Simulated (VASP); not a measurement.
# GaP (F-43m) in VASP: elastic constants with PBE

Aim: the elastic constants of GaP with PBE.

Everything below comes from runs of VASP 6.6.1. Logs are shortened: lines on timing, memory, paths and dates and some standing lists are left out, and cuts for length are marked.

## (1) The cell of the first run

The structure is cubic, space group F-43m (No. 216). Conventional cell: a = 5.451 Å, b = 5.451 Å, c = 5.451 Å, α = 90.00°, β = 90.00°, γ = 90.00°. Ga (site symmetry -43m) has 4 P at 2.36 Å within 3.1 Å. P (site symmetry -43m) has 4 Ga at 2.36 Å within 3.1 Å.

## (2) Elastic constants, PBE

INCAR reads:

```
SYSTEM = GaP
PREC = Accurate
ENCUT = 500
EDIFF = 1E-8
ISMEAR = 0
SIGMA = 0.01
LREAL = .FALSE.
LASPH = .TRUE.
NELM = 120
ALGO = Normal
ISIF = 3
LWAVE = .FALSE.
LCHARG = .TRUE.
GGA = PE
IBRION = 6
NFREE = 2
POTIM = 0.015
NSW = 1
GGA_COMPAT = .FALSE.
```

KPOINTS reads:

```
Automatic mesh
0
G
  8 8 8
  0 0 0
```

POSCAR reads:

```
GaP
1.0
    3.8540860000      0.0000000000      0.0000000000
    1.9270430000      3.3377363844      0.0000000000
    1.9270430000      1.1125787948      3.1468480416
Ga P
1 1
Direct
    0.0000000000      0.0000000000      0.0000000000
    0.2500000000      0.2500000000      0.2500000000
```

Potentials or basis: VASP PAW PBE potentials, release 64 (Ga_d, P).

Started as:

```sh
cat potpaw_PBE.64/Ga_d/POTCAR potpaw_PBE.64/P/POTCAR > POTCAR
mpirun -np 1 vasp_std > vasp.out
```

OUTCAR:

```text
SYSTEM = GaP
   PREC = Accurate
   ENCUT = 500
   EDIFF = 1E-8
   ISMEAR = 0
   LREAL = .FALSE.
   LASPH = .TRUE.
   NELM = 120
   ISIF = 3
   GGA = PE
   IBRION = 6
   NFREE = 2
   POTIM = 0.015
   NSW = 1

 ion  position               nearest neighbor table
   1  0.000  0.000  0.000-   2 2.36   2 2.36   2 2.36   2 2.36
   2  0.250  0.250  0.250-   1 2.36   1 2.36   1 2.36   1 2.36

  LATTYP: Found a face centered cubic cell.
 ALAT       =     5.4505006918

  Lattice vectors:

 A1 = (   3.8540860000,   0.0000000000,   0.0000000000)
 A2 = (   1.9270430000,   3.3377363844,   0.0000000000)
 A3 = (   1.9270430000,   1.1125787948,   3.1468480416)

Analysis of symmetry for initial positions (statically):
=====================================================================
 Subroutine PRICEL returns:
 Original cell was already a primitive cell.

 Routine SETGRP: Setting up the symmetry group for a
 face centered cubic supercell.

 Subroutine GETGRP returns: Found 24 space group operations
 (whereof 24 operations were pure point group operations)
 out of a pool of 48 trial point group operations.

The static configuration has the point symmetry T_d .

Analysis of symmetry for dynamics (positions and initial velocities):
=====================================================================
 Subroutine PRICEL returns:
 Original cell was already a primitive cell.

 Routine SETGRP: Setting up the symmetry group for a
 face centered cubic supercell.

 Subroutine GETGRP returns: Found 24 space group operations
 (whereof 24 operations were pure point group operations)
 out of a pool of 48 trial point group operations.

The dynamic configuration has the point symmetry T_d .

 Subroutine INISYM returns: Found 24 space group operations
 (whereof 24 operations are pure point group operations),
 and found     1 'primitive' translations

----------------------------------------------------------------------------------------

                                     Primitive cell

  volume of cell :      40.4808

  direct lattice vectors                    reciprocal lattice vectors
     3.854086000  0.000000000  0.000000000     0.259464890 -0.149802124 -0.105926098
     1.927043000  3.337736384  0.000000000     0.000000000  0.299604248 -0.105926098
     1.927043000  1.112578795  3.146848042     0.000000000  0.000000000  0.317778293

  length of vectors
     3.854086000  3.854086000  3.854086000     0.317778293  0.317778293  0.317778293

  position of ions in fractional coordinates (direct lattice)
     0.000000000  0.000000000  0.000000000
     0.250000000  0.250000000  0.250000000

  ion indices of the primitive-cell ions
   primitive index   ion index
                 1           1
                 2           2

----------------------------------------------------------------------------------------

 KPOINTS: Automatic mesh

Automatic generation of k-mesh.
 Grid dimensions read from file:
 generate k-points for:    8    8    8

 Generating k-lattice:

  Cartesian coordinates                     Fractional coordinates (reciprocal lattice)
     0.032433111 -0.018725266 -0.013240762     0.125000000  0.000000000  0.000000000
[... 112 lines left out ...]
  FORCE on cell =-STRESS in cart. coord.  units (eV):
  Direction    XX          YY          ZZ          XY          YZ          ZX
  --------------------------------------------------------------------------------------
  -------------------------------------------------------------------------------------
  Total        0.6235321      0.6235321      0.6235321     -0.0000000     -0.0000000     -0.0000000
  in kB       24.6785819     24.6785819     24.6785819     -0.0000000     -0.0000000     -0.0000000
  external PRESSURE =      24.6785819 kB  Pullay stress =       0.0000000 kB
[... 89 lines left out ...]
  FREE ENERGIE OF THE ION-ELECTRON SYSTEM (eV)
  ---------------------------------------------------
  free  energy   TOTEN  =        -9.1010296539 eV

  energy  without entropy=       -9.1010296539  energy(sigma->0) =       -9.10102965

[... ionic steps 4 to 14 ...]

--------------------------------------- Ionic step       15  -------------------------------------------

 number of electron      18.0000009 magnetization

------------------------ aborting loop because EDIFF is reached ----------------------------------------
[... 67 lines left out ...]
--------------------------------------- Ionic step       17  -------------------------------------------

 number of electron      18.0000016 magnetization

 Free energy of the ion-electron system (eV)
  ---------------------------------------------------
  ext. energy  EPLUGINS =         0.00000000
  ---------------------------------------------------
  free energy    TOTEN  =        -9.11488536 eV

  energy without entropy =       -9.11488536  energy(sigma->0) =       -9.11488536

 E-fermi :   4.7668     XC(G=0):  -9.8328

 val. band max:        4.6972884640   @ k =   0.0000   0.0000   0.0000
 cond. band min:       6.2931877581   @ k =   0.3750   0.3750  -0.0000
 fundamental gap:      1.5958992941
 Fermi energy:         4.7667573774

 k-point     1 :       0.0000    0.0000    0.0000
  band No.  band energies     occupation
      1      -9.9014      2.00000
      2      -9.8992      2.00000
      3      -9.8975      2.00000
      4      -9.7996      2.00000
      5      -9.7996      2.00000
      6      -7.8392      2.00000
      7       4.6070      2.00000
      8       4.6528      2.00000
      9       4.6973      2.00000
     10       6.4789      0.00000
     11       8.5168      0.00000
     12       8.5412      0.00000
     13       8.5683      0.00000
[... 354 lines left out ...]
  band No.  band energies     occupation
      1      -9.9871      2.00000
      2      -9.8691      2.00000
      3      -9.8572      2.00000
      4      -9.8047      2.00000
      5      -9.7922      2.00000
      6      -5.3805      2.00000
      7      -1.7206      2.00000
      8       1.4375      2.00000
      9       2.7197      2.00000
     10       8.0878      0.00000
     11       8.9561      0.00000
     12      11.1012      0.00000
     13      12.5612      0.00000

 [... further k-points ...]

------------------------ aborting loop because EDIFF is reached ----------------------------------------

  FORCE on cell =-STRESS in cart. coord.  units (eV):
  Direction    XX          YY          ZZ          XY          YZ          ZX
  --------------------------------------------------------------------------------------
  -------------------------------------------------------------------------------------
  Total        0.6276133      0.6250667      0.6237998      0.0950131      0.0017917      0.0671844
  in kB       24.8401087     24.7393201     24.6891780      3.7604941      0.0709116      2.6590711
  external PRESSURE =      24.7562022 kB  Pullay stress =       0.0000000 kB
[... 17 lines left out ...]
  FREE ENERGIE OF THE ION-ELECTRON SYSTEM (eV)
  ---------------------------------------------------
  free  energy   TOTEN  =        -9.1148853595 eV

  energy  without entropy=       -9.1148853595  energy(sigma->0) =       -9.11488536

 INTERNAL STRAIN TENSORS FROM STRAINED CELLS
 ============================================

 INTERNAL STRAIN TENSOR FOR ION    1 for displacements in x,y,z  (eV/Angst):
          X           Y           Z          XY          YZ          ZX
  --------------------------------------------------------------------------------
  x    -0.00000    -0.00000    -0.00000     6.33925    -0.00000     4.48578
  y     6.35732    -6.37223    -0.00000    -0.00004     4.48106    -0.00039
  z     4.49530     4.50076    -9.01819     0.00006     0.00231     0.00010

 INTERNAL STRAIN TENSORS FROM DISPLACED ATOMS
 ============================================

 INTERNAL STRAIN TENSOR FOR ION    1 for displacements in x,y,z  (eV/Angst):
          X           Y           Z          XY          YZ          ZX
  --------------------------------------------------------------------------------
  x    -0.00000     0.00000     0.00000     6.34371    -0.00000     4.48568
  y     6.34371    -6.34371    -0.00000     0.00000     4.48568    -0.00000
  z     4.48568     4.48568    -8.97137    -0.00000    -0.00000     0.00000

 INTERNAL STRAIN TENSOR FOR ION    2 for displacements in x,y,z  (eV/Angst):
          X           Y           Z          XY          YZ          ZX
  --------------------------------------------------------------------------------
  x     0.00000     0.00000    -0.00000    -6.33572     0.00000    -4.48003
  y    -6.33572     6.33572     0.00000    -0.00000    -4.48003     0.00000
  z    -4.48003    -4.48003     8.96007     0.00000     0.00000    -0.00000

 Eigenvectors and eigenvalues of the dynamical matrix
 ----------------------------------------------------

   1 f  =   10.692295 THz    67.181673 2PiTHz  356.656583 cm-1    44.219761 meV
             X         Y         Z           dx          dy          dz
      0.000000  0.000000  0.000000     0.000015   -0.555220    0.000000
      1.927043  1.112579  0.786712    -0.000023    0.831703    0.000000
[... 21 lines left out ...]
   6 f/i=    0.007798 THz     0.048999 2PiTHz    0.260126 cm-1     0.032252 meV
             X         Y         Z           dx          dy          dz
      0.000000  0.000000  0.000000    -0.043065   -0.830588    0.000000
      1.927043  1.112579  0.786712    -0.028749   -0.554475    0.000000

--------------------------------------------------------------------------------------------------------

 ELASTIC MODULI CONTR FROM IONIC RELAXATION (kBar)
 Direction    XX          YY          ZZ          XY          YZ          ZX
 --------------------------------------------------------------------------------
 XX        -237.7012     79.2337    158.4675      0.0000   -112.0534      0.0000
 YY          79.2337   -237.7012    158.4675      0.0000    112.0534      0.0000
 ZZ         158.4675    158.4675   -316.9350     -0.0000     -0.0000      0.0000
 XY           0.0000      0.0000     -0.0000   -158.4675     -0.0000   -112.0534
 YZ        -112.0534    112.0534     -0.0000     -0.0000    -79.2337     -0.0000
 ZX           0.0000      0.0000      0.0000   -112.0534     -0.0000    -79.2337
 --------------------------------------------------------------------------------

 TOTAL ELASTIC MODULI (kBar)
 Direction    XX          YY          ZZ          XY          YZ          ZX
 --------------------------------------------------------------------------------
 XX        1650.8198    504.1018    402.1464     -0.0000    144.1867     -0.0000
 YY         504.1018   1650.8198    402.1464     -0.0000   -144.1867      0.0000
 ZZ         402.1464    402.1464   1752.7752     -0.0000      0.0000     -0.0000
 XY          -0.0000     -0.0000     -0.0000    573.3590     -0.0000    144.1867
 YZ         144.1867   -144.1867      0.0000     -0.0000    471.4037     -0.0000
 ZX          -0.0000      0.0000     -0.0000    144.1867     -0.0000    471.4037
 --------------------------------------------------------------------------------
```

It took 9.8 min on 1 thread of Intel Xeon Platinum 8375C at 2.90GHz (Ice Lake), shared host; peak memory 0.38 GiB.

What came out:

| Property | Result |
| --- | --- |
| Voigt bulk modulus | 88 GPa |
| Highest phonon frequency at Γ, LO-TO splitting left out | 357 cm⁻¹ |

Phonon frequencies in cm⁻¹ (negative: imaginary):
```
              q point        frequencies
(0.000, 0.000, 0.000)  0 0 0 357 357 357
```

Elastic tensor in Voigt notation (GPa, in the Cartesian axes of the cell as first typed):
```
168  53  43  14   0   0
 53 168  43 -14   0   0
 43  43 178   0   0   0
 14 -14   0  47   0   0
  0   0   0   0  47  14
  0   0   0   0  14  57
```

Clamped-ion elastic tensor (GPa):
```
191  45  27  26   0   0
 45 191  27 -26   0   0
 27  27 209   0   0   0
 26 -26   0  55   0   0
  0   0   0   0  55  26
  0   0   0   0  26  73
```

Note on the elastic constants: the cell is under a pressure of 2.5 GPa, the mean of the first three numbers on OUTCAR's first "in kB" line. By the convention of its IBRION = 6 tables, VASP leaves the pressure out of the nine constants of the upper-left block (C11, C12, …, C33). The slopes of stress against strain, which give the moduli and decide stability, include it. So 2.5 GPa was added to those nine, and the others, such as C44, are unchanged. That makes C11 168 GPa in place of 165, and the Voigt bulk modulus 88 GPa in place of 85. The table in the OUTCAR excerpt is as VASP printed it.

Caveat: the cell is under stress, which shifts elastic constants.
